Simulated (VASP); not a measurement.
Here is a VASP 6.6.1 calculation.

INCAR

```
SYSTEM = Si48H21CN
PREC = Accurate ; ENCUT = 520
EDIFF = 1E-6 ; ISMEAR = 0
SIGMA = 0.03 ; LREAL = Auto
LASPH = .True. ; NELM = 120
ALGO = Normal ; ISIF = 2
LWAVE = .False. ; LCHARG = .False.
NBANDS = 152 ; GGA_COMPAT = .False.
NELMDL = -8
```

The input KPOINTS:

```
Automatic mesh
0
Gamma
  1 1 1
  0 0 0
```

The input POSCAR:

```
Si48H21CN
1.0
    7.6805940000      7.6805940000      0.0000000000
   -7.6805940000      7.6805940000      0.0000000000
    0.0000000000      0.0000000000     23.4276500000
Si H N C
48 21 1 1
Direct
   -0.3107288300      0.3121050300      0.4091026000
   -0.1841839500     -0.3121555500      0.4089520200
    0.0378571900     -0.0387895500      0.4412524600
    0.3124595700      0.1845935900      0.4090221300
   -0.0359098200     -0.4563385200      0.4388528300
    0.1913754000     -0.1928002000      0.4194759800
    0.4590341800      0.0394151400      0.4390307800
    0.5430303800     -0.5432515600      0.4372716700
   -0.1215673800      0.3901837500      0.3779853800
   -0.1102325300     -0.1233279200      0.3775049400
    0.1234874800      0.1097068900      0.3780157200
    0.3882920600      0.3742079100      0.3764258300
    0.1120494000     -0.3703767500      0.3749032300
    0.3717547100     -0.1122981000      0.3776425500
    0.6108106000      0.1238182100      0.3770738700
    0.6261290700     -0.3884582500      0.3768086800
    0.0008499900      0.2499039700      0.3248477600
   -0.0006684000     -0.2498042700      0.3113780400
    0.2501195300     -0.0016038200      0.3127743000
    0.4998258400      0.2491526300      0.3119145600
    0.2497590200     -0.4994426000      0.3243198600
    0.4992810800     -0.2494154000      0.3251070200
    0.7500243100     -0.0003297200      0.3245429100
    0.7513872000     -0.5004550800      0.3122900600
   -0.1269687500      0.1273241300      0.2649546200
   -0.1237385100     -0.3760193100      0.2559043900
    0.1231932500     -0.1230784300      0.2560637300
    0.3752806300      0.1222484600      0.2565723500
    0.1268157400     -0.6271110300      0.2646731100
    0.3736469900     -0.3731072200      0.2647605200
    0.6265549200     -0.1267145900      0.2648708900
    0.6240991300     -0.6240297800      0.2565433700
   -0.2486703900      0.2487876600      0.2023509100
   -0.2516806500     -0.2486691200      0.2023568500
   -0.0042929600      0.0045799000      0.2026218800
    0.2489295100      0.2508037700      0.2025031100
    0.0040469600     -0.5038723200      0.2026570500
    0.2511436600     -0.2510893300      0.2024903700
    0.5036457700     -0.0039908600      0.2027465800
    0.4964892000     -0.4961801800      0.2028442200
   -0.1250000000      0.3750000000      0.1455080000
   -0.1250000000     -0.1250000000      0.1455080000
    0.1250000000      0.1250000000      0.1455080000
    0.3750000000      0.3750000000      0.1455080000
    0.1250000000     -0.3750000000      0.1455080000
    0.3750000000     -0.1250000000      0.1455080000
    0.6250000000      0.1250000000      0.1455080000
    0.6250000000     -0.3750000000      0.1455080000
   -0.0483720000      0.2983720000      0.1067120000
   -0.2016280000      0.4516280000      0.1067120000
   -0.0483720000     -0.2016280000      0.1067120000
   -0.2016280000     -0.0483720000      0.1067120000
    0.2016280000      0.0483720000      0.1067120000
    0.0483720000      0.2016280000      0.1067120000
    0.4516280000      0.2983720000      0.1067120000
    0.2983720000      0.4516280000      0.1067120000
    0.2016280000     -0.4516280000      0.1067120000
    0.0483720000     -0.2983720000      0.1067120000
    0.4516280000     -0.2016280000      0.1067120000
    0.2983720000     -0.0483720000      0.1067120000
    0.7016280000      0.0483720000      0.1067120000
    0.5483720000      0.2016280000      0.1067120000
    0.7016280000     -0.4516280000      0.1067120000
    0.5483720000     -0.2983720000      0.1067120000
    0.1572912900     -0.3143552800      0.5056004700
    0.2083834000     -0.1769242500      0.5238327300
    0.4183562000     -0.2325412400      0.4996651200
    0.3569756400     -0.3368076700      0.5519623000
    0.3644097500     -0.3808158700      0.4785584300
    0.2252914500     -0.2502456700      0.4972665000
    0.3490511000     -0.3036655300      0.5079207600
```

Potentials or basis: VASP PAW LDA potentials, release 64 (Si, H, N, C).

Launch:

```bash
$ cat potpaw_LDA.64/Si/POTCAR potpaw_LDA.64/H/POTCAR potpaw_LDA.64/N/POTCAR potpaw_LDA.64/C/POTCAR > POTCAR
$ mpirun -np 1 vasp_gam > vasp.out
```

Q: What does it give for the largest force?

A: 0.662 eV/Å.

Forces on the atoms (eV/Å):
```
Si  -0.185  0.007 -0.214
Si   0.197  0.017 -0.238
Si   0.099 -0.002 -0.190
Si   0.200 -0.016 -0.238
Si  -0.152  0.013 -0.237
Si   0.068 -0.023  0.232
Si  -0.146 -0.012 -0.244
Si   0.096  0.002 -0.227
Si  -0.116 -0.029  0.025
Si   0.090 -0.057  0.026
Si   0.093  0.058  0.025
Si   0.120 -0.034  0.016
Si  -0.087 -0.030  0.033
Si  -0.079  0.031  0.036
Si  -0.117  0.029  0.021
Si   0.117  0.032  0.020
Si   0.002  0.000 -0.005
Si  -0.022 -0.061  0.091
Si  -0.025  0.059  0.095
Si  -0.007 -0.005  0.151
Si   0.001 -0.001 -0.009
Si   0.001  0.000 -0.012
Si   0.000  0.002 -0.004
Si  -0.005  0.002  0.152
Si   0.002 -0.001 -0.006
Si  -0.005  0.010 -0.008
Si   0.007 -0.004 -0.017
Si  -0.006 -0.008 -0.007
Si  -0.002 -0.004 -0.005
Si   0.001 -0.001 -0.007
Si  -0.002  0.004 -0.007
Si   0.010 -0.001 -0.008
Si  -0.008  0.001 -0.045
Si   0.011  0.000 -0.044
Si   0.013  0.001 -0.044
Si   0.007 -0.002 -0.044
Si  -0.014  0.001 -0.043
Si  -0.009  0.000 -0.043
Si  -0.012 -0.002 -0.042
Si   0.008  0.000 -0.041
Si   0.310  0.007  0.181
Si  -0.331 -0.007  0.201
Si  -0.327  0.016  0.167
Si  -0.274  0.000  0.230
Si   0.315  0.007  0.186
Si   0.307  0.001  0.183
Si   0.298 -0.010  0.208
Si  -0.310 -0.006  0.171
H   -0.132 -0.027 -0.045
H    0.109  0.026  0.045
H   -0.109  0.031  0.051
H    0.135 -0.025 -0.052
H   -0.109 -0.036  0.048
H    0.135  0.032 -0.053
H   -0.110  0.030  0.042
H    0.139 -0.023 -0.035
H   -0.144  0.033 -0.050
H    0.114 -0.026  0.042
H   -0.141 -0.033 -0.048
H    0.113  0.026  0.041
H   -0.131  0.023 -0.041
H    0.109 -0.025  0.045
H   -0.109 -0.022  0.044
H    0.142  0.010 -0.045
H   -0.007 -0.251 -0.018
H   -0.162  0.109  0.081
H   -0.005  0.186 -0.057
H    0.038 -0.023  0.116
H    0.169 -0.078 -0.145
N    0.440  0.306 -0.300
C   -0.615 -0.229 -0.090
```

Caveat: the k points lie up to 0.58 Å⁻¹ apart; there is no dipole correction, which matters where the two faces differ.

Cost: the LDA single point behind this (71 atoms in its input) took 20 min of wall time on one MPI rank of virtual AMD Turin. The host was shared with other jobs.
